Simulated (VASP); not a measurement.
Input of a VASP 6.6.1 run:

INCAR

```
SYSTEM = Cu6Ru
ALGO     = Normal         ! electronic algorithm
EDIFF    = 1E-6           ! SCF threshold, eV
ENCUT    = 600            ! plane-wave cutoff, eV
GGA      = PE             ! functional
GGA_COMPAT= .False.      
ISIF     = 2              ! what is computed and relaxed
ISMEAR   = 0              ! smearing method
LASPH    = .True.         ! aspherical terms in the spheres
LCHARG   = .False.        ! write CHGCAR
LREAL    = .False.        ! projectors in reciprocal space
LWAVE    = .False.        ! write WAVECAR
NBANDS   = 49             ! bands
NELM     = 120            ! most SCF steps
PREC     = Accurate       ! precision mode
SIGMA    = 0.2            ! smearing width, eV
```

The input KPOINTS:

```
k-points
0
Gamma
  4 4 3
  0 0 0
```

File POSCAR:

```
Cu6Ru
1.0
    4.9724596568      0.0000000033      0.0000000000
   -2.4862298312      4.3062763805      0.0000000000
    0.0000000000      0.0000000000      4.6997964504
Cu Ru
6 1
Direct
    0.5000000000      0.0000000000      0.0000000000
    0.0000000000      0.5000000000      0.0000000000
    0.5000000000      0.5000000000      0.0000000000
    0.5000000000      0.0000000000      0.5000000000
    0.0000000000      0.5000000000      0.5000000000
    0.5000000000      0.5000000000      0.5000000000
    0.0000000000      0.0000000000      0.5000000000
```

Potentials or basis: VASP PAW PBE potentials, release 64 (Cu, Ru_pv).

Run with:

```console
$ cat potpaw_PBE.64/Cu/POTCAR potpaw_PBE.64/Ru_pv/POTCAR > POTCAR
$ mpirun -np 1 vasp_std > vasp.out
```

(1) Estimate the pressure.

(2) What does it give for the band gap on the k mesh?

Results:

(1) 0.6 GPa.

(2) zero (bands 40 and 41 overlap by 0.43 eV).

Caveat: the k points lie up to 0.45 Å⁻¹ apart.

The PBE single point behind this (7 atoms in its input) took 89 s (wall time) on one MPI rank of Intel Xeon 8481C. The host was shared, so the time is rough.
